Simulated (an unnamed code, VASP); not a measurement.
## TeAs2 in VASP and in the unnamed code

```
Te As
1.0
    -3.34211    3.34284    3.22637
     3.32022   -3.32124    3.17375
     3.50299    3.48212   -3.20023
Te As
2 4
Direct
  0.76484 0.26758 0.52997
  0.02656 0.02932 0.05353
  0.43056 0.69985 0.18175
  0.30917 0.06856 0.76081
  0.45113 0.69677 0.76086
  0.75046 0.48664 0.18156
```

Alike in both runs: functional PBEsol; k mesh 4 × 4 × 4; occupations gaussian, width 0.1 eV; no spin polarisation.

The unnamed code relaxed the structure, and its values are those at the end. VASP's run is a single point on that final structure, the one shown.

|  | VASP | unnamed code |
| --- | --- | --- |
| version | VASP 6.6.1 | unnamed code |
| potentials or method | VASP PAW PBE potentials, release 64 (Te, As), cutoff 520 eV | scalar-relativistic, plane waves, PAW |
| valence electrons in the cell | 32 | 92 |

|  | VASP | unnamed code | unnamed code less VASP |
| --- | --- | --- | --- |
| gap on the k mesh at the Fermi level (eV) | none | none | - |
| pressure (GPa) | 0.2 | 0.0 | -0.25 |
| rms of the force components (eV/Å) | 0.032 | 0.001 | -0.0303 |

VASP's potentials were made for PBE, not for PBEsol. A gap of «none» marks a metal or a gap that the smearing closes. VASP's potentials hold 32 valence electrons a cell and the unnamed code's 92, so a difference there can come from the potentials and not from the codes.

Spin-orbit coupling is off throughout.

Run times:

- unnamed code: 8.2 min of wall time on 1 thread of a virtual AMD Turin (Zen 5), started by `dft run input.yaml --threads 1 --pin off --max-ram 2560MiB --backend cpu --events-out ev --progress --plain --runs-dir out`.

Each run was timed once on a host shared with other jobs, which can slow it. The unnamed code's time covers its whole relaxation, of 20 steps. The unnamed code was a development build.
